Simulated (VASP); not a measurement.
# B16HN17: single point with PBEsol

The system is B16HN17, a slab with vacuum.

```
B N H
1.0
    10.04000    0.00000    0.00000
    -5.02000    8.69490    0.00000
     0.00000    0.00000   11.00000
B N H
16 17 1
Direct
  0.99860 0.99653 0.08775
  0.99693 0.24546 0.08727
  0.00422 0.49996 0.09227
  0.99890 0.74674 0.09457
  0.24780 0.99506 0.09358
  0.24687 0.24619 0.09480
  0.23501 0.49529 0.09085
  0.24543 0.74032 0.10229
  0.49897 0.99776 0.08847
  0.49897 0.24657 0.09461
  0.49992 0.49483 0.10861
  0.50304 0.75508 0.09321
  0.74948 0.99827 0.08460
  0.75014 0.24790 0.08840
  0.75026 0.49694 0.09561
  0.74963 0.74718 0.09298
  0.16509 0.07984 0.09038
  0.16325 0.32798 0.09106
  0.16589 0.58150 0.03238
  0.16461 0.83003 0.09927
  0.41526 0.08052 0.09097
  0.41504 0.33083 0.10156
  0.41330 0.58347 0.11743
  0.41715 0.83145 0.09267
  0.66565 0.08054 0.08534
  0.66508 0.33025 0.09296
  0.66436 0.58009 0.10125
  0.66650 0.83090 0.08687
  0.91496 0.07933 0.08501
  0.91546 0.32956 0.08813
  0.91508 0.58085 0.09263
  0.91489 0.82989 0.09020
  0.16708 0.58174 0.17732
  0.36462 0.59005 0.20151
```

* Program: VASP 6.6.1
* Task: single point
* Functional: PBEsol
* Potentials or basis: VASP PAW PBE potentials, release 64 (B, N, H)
* Cutoff: 520 eV
* k mesh: 2 × 2 × 1
* Occupations: gaussian, width 0.02 eV
* Spin: no spin polarisation
* Dipole correction: no
* Further INCAR settings: LREAL = Auto; ALGO = Normal; EDIFF = 1e-06; NBANDS = 90; NELMDL = -8

```yaml
Largest_force: 1.206 eV/Å
Band_gap_on_the_k_mesh: 3.90 eV
```

Forces on the atoms (eV/Å):
```
B   -0.016  0.007  0.043
B   -0.016 -0.017 -0.015
B    0.085  0.086  0.367
B   -0.045  0.023  0.000
B    0.005 -0.013  0.050
B   -0.052  0.060 -0.049
B   -0.185  0.059  0.188
B   -0.068 -0.084 -0.196
B   -0.025  0.002  0.074
B    0.005  0.030  0.020
B    0.004 -0.023 -0.025
B   -0.054  0.065  0.014
B   -0.006 -0.011 -0.016
B    0.029  0.048  0.004
B    0.013  0.022 -0.017
B   -0.046  0.003 -0.003
N   -0.022  0.020  0.057
N   -0.046  0.045 -0.128
N   -0.035  0.116 -0.665
N    0.009 -0.046 -0.053
N   -0.001  0.029  0.026
N   -0.020  0.010  0.012
N   -0.073 -0.008  0.175
N   -0.093 -0.056  0.123
N    0.006  0.014 -0.009
N    0.003  0.010  0.021
N   -0.033  0.004 -0.029
N   -0.047 -0.008 -0.016
N   -0.010 -0.016  0.014
N    0.012  0.020  0.051
N   -0.016  0.028  0.051
N   -0.049  0.020  0.034
N   -0.368 -0.355 -0.443
H    1.155 -0.083  0.337
```

Levels at points of the mesh, in eV from the valence-band top:
| k point | band 64 | band 65 | band 66 | band 67 | band 68 | band 69 | band 70 | band 71 |
| --- | --- | --- | --- | --- | --- | --- | --- | --- |
| (0.00, 0.00, 0.00) | -1.30 | -1.20 | -0.40 | 0.00 | 3.96 | 4.02 | 4.33 | 4.51 |
| (0.50, 0.00, 0.00) | -1.16 | -0.76 | -0.18 | -0.14 | 3.93 | 4.12 | 4.42 | 4.60 |
| (0.00, 0.50, 0.00) | -0.91 | -0.82 | -0.33 | -0.11 | 3.92 | 4.09 | 4.37 | 4.75 |
| (0.50, 0.50, 0.00) | -0.86 | -0.81 | -0.38 | 0.00 | 3.90 | 4.12 | 4.32 | 4.57 |

It took 31 min on 1 thread of Oxide Virtual Turin-like Processor, on a shared host, peak memory 1.1 GiB.

Caveat: there is no dipole correction, which matters where the two faces differ; the PAW data sets were made with another functional, which shifts forces and pressure a little.
